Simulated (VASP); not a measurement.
# CsPbCl3: single point with PBE

CsPbCl3:

```
Cs Pb Cl
1.0
     5.89926    0.00000    0.00000
     0.00000    5.31074    0.00000
     0.00000    0.00000    5.60500
Cs Pb Cl
1 1 3
Direct
  0.00000 0.00000 0.00000
  0.50000 0.50000 0.50000
  0.00000 0.50000 0.50000
  0.50000 0.00000 0.50000
  0.50000 0.50000 0.00000
```

This cell differs from its parent crystal: strain +0.0525 x Voigt [1, -1, 0, 0, 0, 0].

```
Program                : VASP 6.6.1
Task                   : single point
Functional             : PBE
Potentials or basis    : VASP PAW PBE potentials, release 64 (Cs_sv, Pb_d, Cl)
Cutoff                 : 520 eV
k mesh                 : 6 × 6 × 6
Occupations            : gaussian, width 0.05 eV
Spin                   : no spin polarisation
Dipole correction      : no
Further INCAR settings : ALGO = Normal; EDIFF = 1e-06; NBANDS = 30
```

```
Pressure               : 2.3 GPa
Band gap on the k mesh : 1.44 eV
```

Stress tensor (GPa, compression positive):
```
-0.47  0.00  0.00
 0.00  5.63  0.00
 0.00  0.00  1.78
```

Levels at points of the mesh, in eV from the valence-band top:
```tsv
k point	band 20	band 21	band 22	band 23	band 24	band 25
(0.00, 0.00, 0.00)	-2.68	-2.64	-2.62	3.18	4.02	4.26
(0.50, 0.00, 0.00)	-2.74	-2.71	-2.12	2.72	4.40	4.77
(0.00, 0.50, 0.00)	-2.79	-2.75	-1.38	3.22	4.43	4.69
(0.50, 0.50, 0.00)	-2.88	-2.41	-0.80	2.02	2.86	4.78
(0.00, 0.00, 0.50)	-2.85	-2.72	-1.83	2.93	4.50	4.57
(0.50, 0.00, 0.50)	-2.82	-2.42	-1.23	2.22	2.57	5.18
(0.00, 0.50, 0.50)	-2.81	-2.36	-0.55	2.22	2.72	3.98
(0.50, 0.50, 0.50)	-2.37	-2.35	0.00	1.44	1.78	2.25
```

Wall time 110 s on 1 thread of Intel(R) Xeon(R) 6975P-C (Granite Rapids), with other jobs on the host, peak memory 0.47 GiB.

Caveat: the cell differs from its parent crystal (strain +0.0525 x Voigt [1, -1, 0, 0, 0, 0]); the stress differs along the axes, from -0 to 6 GPa; spin-orbit coupling is left out, which moves the levels of the heavy elements. A k mesh can miss the band edges.
